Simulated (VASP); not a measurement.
Here is a VASP 6.6.1 calculation.

Contents of INCAR:

```
SYSTEM = Cr
PREC = Accurate
ENCUT = 500
EDIFF = 1E-6
ISMEAR = -1
SIGMA = 0.05
LREAL = .FALSE.
LASPH = .TRUE.
NELM = 200
ALGO = Normal
ISIF = 2
LWAVE = .FALSE.
LCHARG = .FALSE.
ISPIN = 2
MAGMOM = 1.5 -1.5
LORBIT = 11
LMAXMIX = 4
GGA = B5
ALDAX = 1.0
AGGAX = 1.0
AGGAC = 1.0
ALDAC = 0.0
NBANDS = 23
GGA_COMPAT = .FALSE.
```

Contents of KPOINTS:

```
Automatic mesh
0
G
  11 11 11
  0 0 0
```

POSCAR

```
Cr
1.0
    0.0000000000      2.7432689864      2.7432689864
    2.7432689864      0.0000000000      2.7432689864
    2.7432689864      2.7432689864      0.0000000000
Cr
2
Direct
    0.1250000000      0.1250000000      0.1250000000
    0.8750000000      0.8750000000      0.8750000000
```

Potentials or basis: VASP PAW PBE potentials, release 64 (Cr_pv).

Command:

```console
$ cat potpaw_PBE.64/Cr_pv/POTCAR > POTCAR
$ mpirun -np 1 vasp_std > vasp.out
```

Question: Estimate the band gap on the k mesh.

Answer: Zero (filled and empty bands overlap).

Question: What does it give for the net moment?

Answer: 0.00 μB per cell.

Question: Predict the pressure.

Answer: 0.2 GPa.

Question: Predict the site moments.

Answer: Cr +2.85, -2.85 μB.

Caveat: an empty level that is flat over the whole mesh can mark a ghost state of the potentials, or a narrow d or f band; the antiferromagnetic order is the one typed at the start, and another may lie lower; the PAW data sets were made with another functional, which shifts forces and pressure a little.

Timing: the BLYP single point behind this (2 atoms in its input) took 3.6 min of wall time on one MPI rank of Intel Xeon 8259CL. The machine was shared with other jobs, which can slow a run.
